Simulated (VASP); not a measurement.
Here is a VASP 6.6.1 calculation.

Contents of INCAR:

```
SYSTEM = N
PREC = Accurate
ENCUT = 520
EDIFF = 1E-6
ISMEAR = 0
SIGMA = 0.1
LREAL = .False.
LASPH = .True.
NELM = 100
ALGO = Normal
ISIF = 2
LWAVE = .False.
LCHARG = .True.
LDIPOL = .True.
IDIPOL = 3
DIPOL = 0.5 0.5 0.646
GGA = PE
IVDW = 12
LELF = .True.
LVHAR = .True.
LVACPOTAV = .True.
NBANDS = 12
```

The input KPOINTS:

```
regular mesh
0
Gamma
  4 4 1
  0 0 0
```

POSCAR

```
N
1.0
    5.3647950069      0.0000000000      0.0000000000
   -2.6823975034      4.6460487620      0.0000000000
    0.0000000000      0.0000000000     23.1566367805
N
2
Direct
    0.4999641239     -0.0002222593      0.6218449414
    0.4999310700     -0.0003944642      0.6701386585
```

Potentials or basis: VASP PAW PBE potentials, release 64 (N).

The run is started by

```console
$ cat potpaw_PBE.64/N/POTCAR > POTCAR
$ mpirun -np 1 vasp_std > vasp.out
```

Q: Predict the largest force.

A: 0.751 eV/Å.

Q: What does it give for the dispersion energy per atom?

A: -0.010 eV.

Q: Predict the gap between the frontier levels.

A: 7.91 eV.

Forces on the atoms (eV/Å):
```
N    0.000 -0.001  0.751
N    0.000  0.001 -0.751
```

Caveat: the standard files for N, O and F lose accuracy on very short bonds.

The PBE+D3(BJ) single point behind this (2 atoms in its input) needed 87 s (wall time) on one MPI rank of Intel Xeon Platinum 8259CL (Skylake/Cascade Lake). The host was shared, so the time is rough.
